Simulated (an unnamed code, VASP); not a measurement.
# BeH2 in VASP and in the unnamed code

```
Be H
1.0
     3.41768    0.00000    0.00000
     0.00000    3.41768    0.00000
     0.00000    0.00000    3.41768
Be H
2 4
Direct
  0.00000 0.00000 0.00000
  0.50000 0.50000 0.50000
  0.75000 0.75000 0.75000
  0.25000 0.25000 0.75000
  0.25000 0.75000 0.25000
  0.75000 0.25000 0.25000
```

Alike in both runs: functional PBE; k mesh 3 × 3 × 3; occupations gaussian, width 0.15 eV; no spin polarisation.

The unnamed code relaxed the structure, and its values are those at the end. VASP's run is a single point on that final structure, the one shown.

```csv
,VASP,unnamed code
version,VASP 6.6.1,unnamed code
potentials or method,"VASP PAW PBE potentials, release 64 (Be, H), cutoff 600 eV","scalar-relativistic, plane waves, PAW"
valence electrons in the cell,8,8
```

The unnamed code gave:

```
gap on the k mesh at the Fermi level (eV) : 4.51
least direct gap on the mesh (eV)         : 6.14
pressure (GPa)                            : 0.2
```

Problem. Estimate VASP's values.

Solution. gap on the k mesh at the Fermi level (eV): 4.51; least direct gap on the mesh (eV): 6.14; pressure (GPa): 0.3.

The k mesh is coarse, so the values compare programs but aren't converged.

Cost of the runs:

- unnamed code: 0.86 s of wall time on 1 thread of an Intel Xeon 6975P-C (Granite Rapids), started by `dft run input.yaml --threads 1 --pin off --max-ram 2560MiB --backend cpu --events-out ev --progress --plain --runs-dir out`.

Each run was timed once on a shared host, so it is rough. The unnamed code's time covers its whole relaxation, of 4 steps. The unnamed code was a development build.
